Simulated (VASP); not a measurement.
# Sn3Te2 (R-3m) in VASP: single point with PBE

Aim: the single point of Sn3Te2 with PBE.

Everything below comes from runs of VASP 6.6.1. Logs are shortened: lines on timing, memory, paths and dates and some standing lists are left out, and cuts for length are marked.

## 1. The cell of the first run

The structure is trigonal, space group R-3m (No. 166). The conventional cell has a = 4.317 Å, b = 4.317 Å, c = 28.848 Å, α = 90.00°, β = 90.00°, γ = 120.00°. Within 4.0 Å of Sn (site symmetry 3m) lie 3 Te at 3.04 Å and 3 Sn at 3.16 Å. Sn (site symmetry -3m) has 12 Sn at 3.16 to 4.32 Å and 6 Te at 4.44 Å within 4.5 Å. Te (site symmetry 3m) has 3 Sn at 3.04 Å and 3 Te at 3.37 Å within 4.0 Å.

## 2. Single point, PBE

Input file INCAR:

```
SYSTEM = Sn3Te2
ALGO     = Normal         ! electronic algorithm
EDIFF    = 1E-6           ! SCF threshold, eV
ENCUT    = 500            ! plane-wave cutoff, eV
GGA      = PE             ! functional
GGA_COMPAT= .False.      
ISIF     = 2              ! what is computed and relaxed
ISMEAR   = 0              ! smearing method
LASPH    = .True.         ! aspherical terms in the spheres
LCHARG   = .False.        ! write CHGCAR
LREAL    = .False.        ! projectors in reciprocal space
LWAVE    = .False.        ! write WAVECAR
NBANDS   = 35             ! bands
NELM     = 120            ! most SCF steps
PREC     = Accurate       ! precision mode
SIGMA    = 0.2            ! smearing width, eV
```

Input file KPOINTS:

```
k-points
0
Gamma
  4 4 4
  0 0 0
```

Input file POSCAR:

```
Sn3Te2
1.0
    2.1583844513      1.2461438440      9.6158546641
   -2.1583844513      1.2461438440      9.6158546641
    0.0000000000     -2.4922876880      9.6158546641
Sn Te
3 2
Direct
    0.5994827696      0.5994827696      0.5994827696
    0.4005172304      0.4005172304      0.4005172304
    0.0000000000      0.0000000000      0.0000000000
    0.2061023722      0.2061023722      0.2061023722
    0.7938976278      0.7938976278      0.7938976278
```

Potentials or basis: VASP PAW PBE potentials, release 64 (Sn_d, Te).

Run with:

```sh
$ cat potpaw_PBE.64/Sn_d/POTCAR potpaw_PBE.64/Te/POTCAR > POTCAR
$ mpirun -np 1 vasp_std > vasp.out
```

OUTCAR:

```text
SYSTEM = Sn3Te2
   EDIFF = 1E-6
   ENCUT = 500
   GGA = PE
   ISIF = 2
   ISMEAR = 0
   LASPH = .True.
   LREAL = .False.
   NELM = 120
   PREC = Accurate

 ion  position               nearest neighbor table
   1  0.599  0.599  0.599-   4 3.04   4 3.04   4 3.04   3 3.16   3 3.16   3 3.16
   2  0.401  0.401  0.401-   5 3.04   5 3.04   5 3.04   3 3.16   3 3.16   3 3.16
   3  0.000  0.000  0.000-   1 3.16   1 3.16   2 3.16   2 3.16   1 3.16   2 3.16
   4  0.206  0.206  0.206-   1 3.04   1 3.04   1 3.04   5 3.37   5 3.37   5 3.37
   5  0.794  0.794  0.794-   2 3.04   2 3.04   2 3.04   4 3.37   4 3.37   4 3.37

  LATTYP: Found a trigonal (rhomboedric) cell.
 ALAT       =     9.9335874104
 COS(alpha) =     0.9055775277

  Lattice vectors:

 A1 = (   2.1583844513,   1.2461438440,   9.6158546641)
 A2 = (  -2.1583844513,   1.2461438440,   9.6158546641)
 A3 = (   0.0000000000,  -2.4922876880,   9.6158546641)

Analysis of symmetry for initial positions (statically):
=====================================================================
 Subroutine PRICEL returns:
 Original cell was already a primitive cell.

 Routine SETGRP: Setting up the symmetry group for a
 trigonal (rhombohedral) supercell.

 Subroutine GETGRP returns: Found 12 space group operations
 (whereof 12 operations were pure point group operations)
 out of a pool of 12 trial point group operations.

The static configuration has the point symmetry D_3d.

Analysis of symmetry for dynamics (positions and initial velocities):
=====================================================================
 Subroutine PRICEL returns:
 Original cell was already a primitive cell.

 Routine SETGRP: Setting up the symmetry group for a
 trigonal (rhombohedral) supercell.

 Subroutine GETGRP returns: Found 12 space group operations
 (whereof 12 operations were pure point group operations)
 out of a pool of 12 trial point group operations.

The dynamic configuration has the point symmetry D_3d.

 Subroutine INISYM returns: Found 12 space group operations
 (whereof 12 operations are pure point group operations),
 and found     1 'primitive' translations

----------------------------------------------------------------------------------------

                                     Primitive cell

  volume of cell :     155.1801

  direct lattice vectors                    reciprocal lattice vectors
     2.158384451  1.246143844  9.615854664     0.231654745  0.133745929  0.034664972
    -2.158384451  1.246143844  9.615854664    -0.231654745  0.133745929  0.034664972
     0.000000000 -2.492287688  9.615854664     0.000000000 -0.267491859  0.034664972

  length of vectors
     9.933587410  9.933587410  9.933587410     0.269728669  0.269728669  0.269728669

  position of ions in fractional coordinates (direct lattice)
     0.599482770  0.599482770  0.599482770
     0.400517230  0.400517230  0.400517230
     0.000000000  0.000000000  0.000000000
     0.206102372  0.206102372  0.206102372
     0.793897628  0.793897628  0.793897628

  ion indices of the primitive-cell ions
   primitive index   ion index
                 1           1
                 2           2
                 3           3
                 4           4
                 5           5

----------------------------------------------------------------------------------------

 KPOINTS: k-points

Automatic generation of k-mesh.
 Grid dimensions read from file:
 generate k-points for:    4    4    4

 Generating k-lattice:

  Cartesian coordinates                     Fractional coordinates (reciprocal lattice)
     0.057913686  0.033436482  0.008666243     0.250000000 -0.000000000  0.000000000
    -0.057913686  0.033436482  0.008666243    -0.000000000  0.250000000  0.000000000
     0.000000000 -0.066872965  0.008666243     0.000000000  0.000000000  0.250000000

  Length of vectors
     0.067432167  0.067432167  0.067432167

  Shift w.r.t. Gamma in fractional coordinates (k-lattice)
     0.000000000  0.000000000  0.000000000

 Subroutine IBZKPT returns following result:
 ===========================================

 Found     13 irreducible k-points:

 Following reciprocal coordinates:
            Coordinates               Weight
  0.000000  0.000000  0.000000      1.000000
  0.250000  0.000000 -0.000000      6.000000
  0.500000  0.000000 -0.000000      3.000000
  0.250000  0.250000 -0.000000      6.000000
  0.500000  0.250000  0.000000     12.000000
 -0.250000  0.250000  0.000000      6.000000
  0.500000  0.500000 -0.000000      3.000000
  0.250000  0.250000  0.250000      2.000000
  0.500000  0.250000  0.250000      6.000000
 -0.250000  0.250000  0.250000      6.000000
  0.500000  0.500000  0.250000      6.000000
 -0.250000  0.500000  0.250000      6.000000
  0.500000  0.500000  0.500000      1.000000
   k-points           NKPTS =     13   k-points in BZ     NKDIM =     13   number of bands    NBANDS=     35
   number of dos      NEDOS =    301   number of ions     NIONS =      5
   total plane-waves  NPLWV = 373248
   dimension x,y,z NGX =    72 NGY =   72 NGZ =   72
   dimension x,y,z NGXF=   144 NGYF=  144 NGZF=  144
   ions per type =               3   2
   NGX,Y,Z   is equivalent  to a cutoff of  12.05, 12.05, 12.05 a.u.
   NGXF,Y,Z  is equivalent  to a cutoff of  24.10, 24.10, 24.10 a.u.
 SYSTEM =  Sn3Te2
   PREC   = accura    normal or accurate (medium, high low for compatibility)
   ISTART =      0    job   : 0-new  1-cont  2-samecut
   ICHARG =      2    charge: 1-file 2-atom 10-const
   ISPIN  =      1    spin polarized calculation?
   LNONCOLLINEAR =      F non collinear calculations
   LSORBIT =      F    spin-orbit coupling
   LASPH  =      T    aspherical Exc in radial PAW
   ENCUT  =  500.0 eV  36.75 Ry    6.06 a.u.  18.11 18.11 18.11*2*pi/ulx,y,z
   NELM   =    120;   NELMIN=  2; NELMDL= -5     # of ELM steps
   EDIFF  = 0.1E-05   stopping-criterion for ELM
   LREAL  =      F    real-space projection
[... 7 lines left out ...]
   TEBEG  =    0.0;   TEEND  =   0.0 temperature during run
   PSTRESS=    0.0 pullay stress
   NELECT =      54.0000    total number of electrons
   NUPDOWN=      -1.0000    fix difference up-down
   EMIN   =  10.00;   EMAX   =-10.00  energy-range for DOS
   EFERMI =   0.00;   METHOD = LEGACY
   ISMEAR =     0;   SIGMA  =   0.20  broadening in eV -4-tet -1-fermi 0-gaus
   EFERMI_NEDOS =   21; number of points for ismear=-14 and -15
   IALGO  =     38    algorithm
   IMIX   =      4    mixing-type and parameters
     AMIX     =   0.40;   BMIX     =  1.00
     AMIX_MAG =   1.60;   BMIX_MAG =  1.00
  volume/ion in A,a.u.               =      31.04       209.44
  Fermi-wavevector in a.u.,A,eV,Ry     =   1.151491  2.176003 18.040407  1.325933
  Thomas-Fermi vector in A             =   2.288149
   LORBIT       =      0    0 simple, 1 ext, 2 COOP (PROOUT), +10 PAW based schemes
   GGA     = PE    functional components
   LHFCALC =     F    Hartree Fock is set to
   AEXX    =    0.0000 exact exchange contribution
   IVDW    =     0    specifies the selected vdW correction
   LEPSILON=     F    determine dielectric tensor
   LRPA    =     F    only Hartree local field effects (RPA)
 non-spin polarized calculation
 Gauss-broadening in eV      SIGMA  =   0.20
  energy-cutoff  :      500.00
  volume of cell :      155.18
 maximum number of plane-waves:      3960
   NGX = 37   NGY = 37   NGZ = 37

 number of electron      54.0000015 magnetization

 Free energy of the ion-electron system (eV)
  ---------------------------------------------------
  ext. energy  EPLUGINS =         0.00000000
  ---------------------------------------------------
  free energy    TOTEN  =       -18.06592602 eV

  energy without entropy =      -18.02785124  energy(sigma->0) =      -18.04688863

 E-fermi :   6.7212     XC(G=0):  -9.5696

 val. band max:        6.6904719503   @ k =   0.2500   0.2500  -0.0000
 cond. band min:       6.8269679180   @ k =   0.2500   0.2500   0.2500
 fundamental gap:      0.1364959677
 Fermi energy:         6.7211606865

 k-point     1 :       0.0000    0.0000    0.0000
  band No.  band energies     occupation
      1     -14.9814      2.00000
      2     -14.9814      2.00000
      3     -14.8897      2.00000
      4     -14.8897      2.00000
      5     -14.8829      2.00000
      6     -14.8693      2.00000
[... 27 lines left out ...]
     34      10.5458      0.00000
     35      10.5458      0.00000

 k-point     2 :       0.2500    0.0000   -0.0000
  band No.  band energies     occupation
      1     -14.9761      2.00000
      2     -14.9513      2.00000
      3     -14.8934      2.00000
      4     -14.8771      2.00000
      5     -14.8709      2.00000
      6     -14.8667      2.00000
[... 27 lines left out ...]
     34      10.9475      0.00000
     35      11.3370      0.00000

 k-point     3 :       0.5000    0.0000   -0.0000
  band No.  band energies     occupation
      1     -14.9709      2.00000
      2     -14.9100      2.00000
      3     -14.8913      2.00000
      4     -14.8781      2.00000
      5     -14.8665      2.00000
      6     -14.8514      2.00000
[... 27 lines left out ...]
     34      10.9221      0.00000
     35      12.4107      0.00000
[... 305 lines left out ...]
 k-point    12 :      -0.2500    0.5000    0.2500
  band No.  band energies     occupation
      1     -14.9621      2.00000
      2     -14.9225      2.00000
      3     -14.8802      2.00000
      4     -14.8766      2.00000
      5     -14.8744      2.00000
      6     -14.8698      2.00000
[... 27 lines left out ...]
     34      11.6987      0.00000
     35      11.7484      0.00000

 k-point    13 :       0.5000    0.5000    0.5000
  band No.  band energies     occupation
      1     -14.9814      2.00000
      2     -14.9814      2.00000
      3     -14.8897      2.00000
      4     -14.8897      2.00000
      5     -14.8828      2.00000
      6     -14.8693      2.00000
[... 27 lines left out ...]
     34       9.8985      0.00000
     35      10.3924      0.00000

------------------------ aborting loop because EDIFF is reached ----------------------------------------

  FORCE on cell =-STRESS in cart. coord.  units (eV):
  Direction    XX          YY          ZZ          XY          YZ          ZX
  --------------------------------------------------------------------------------------
  -------------------------------------------------------------------------------------
  Total        0.0701287      0.0701287      0.3945598      0.0000000      0.0000000      0.0000000
  in kB        0.7240525      0.7240525      4.0736837      0.0000000      0.0000000      0.0000000
  external PRESSURE =       1.8405962 kB  Pullay stress =       0.0000000 kB

 VOLUME and BASIS-vectors are now :
 -----------------------------------------------------------------------------
  energy-cutoff  :      500.00
  volume of cell :      155.18
      direct lattice vectors                 reciprocal lattice vectors
     2.158384451  1.246143844  9.615854664     0.231654745  0.133745929  0.034664972
    -2.158384451  1.246143844  9.615854664    -0.231654745  0.133745929  0.034664972
     0.000000000 -2.492287688  9.615854664     0.000000000 -0.267491859  0.034664972

 POSITION                                       TOTAL-FORCE (eV/Angst)
 -----------------------------------------------------------------------------------
      0.00000      0.00000     17.29362        -0.000000     -0.000000      0.051377
      0.00000      0.00000     11.55395        -0.000000      0.000000     -0.051377
      0.00000      0.00000      0.00000         0.000000     -0.000000      0.000000
      0.00000      0.00000      5.94555        -0.000000     -0.000000     -0.034238
      0.00000      0.00000     22.90201        -0.000000      0.000000      0.034238
 -----------------------------------------------------------------------------------
    total drift:                                0.000000      0.000000      0.000000

  FREE ENERGIE OF THE ION-ELECTRON SYSTEM (eV)
  ---------------------------------------------------
  free  energy   TOTEN  =       -18.0659260160 eV

  energy  without entropy=      -18.0278512361  energy(sigma->0) =      -18.04688863
```

Wall time 3.2 min (1 thread of Intel Xeon 8481C, shared host); peak memory 0.7 GiB.

Results:

```
Free energy            : -18.0659 eV
Pressure               : 0.2 GPa
Largest force          : 0.051 eV/Å
Band gap on the k mesh : zero (bands 27 and 28 overlap by 1.31 eV)
```

Forces in eV/Å, atoms in the order of the input:
```
Sn   0.000  0.000  0.051
Sn   0.000  0.000 -0.051
Sn   0.000  0.000  0.000
Te   0.000  0.000 -0.034
Te   0.000  0.000  0.034
```

Levels at points of the mesh, in eV from the Fermi level:
| k point | band 25 | band 26 | band 27 | band 28 | band 29 | band 30 |
| --- | --- | --- | --- | --- | --- | --- |
| (0.00, 0.00, 0.00) | -0.91 | -0.50 | 0.78 | 0.78 | 1.51 | 1.55 |
| (0.50, 0.00, 0.00) | -2.23 | -2.22 | -1.61 | 0.32 | 1.06 | 1.82 |
| (0.50, 0.50, 0.00) | -1.80 | -0.79 | -0.64 | -0.51 | 0.70 | 1.91 |
| (0.50, 0.50, 0.50) | -1.07 | 0.59 | 0.59 | 0.62 | 0.91 | 2.12 |

Caveat: the k points lie up to 0.42 Å⁻¹ apart, too coarse for converged energies and pressures of a metal; spin-orbit coupling is left out, which moves the levels of the heavy elements.

The gap in the log of VASP goes by the Fermi energy; the results here count the filled bands.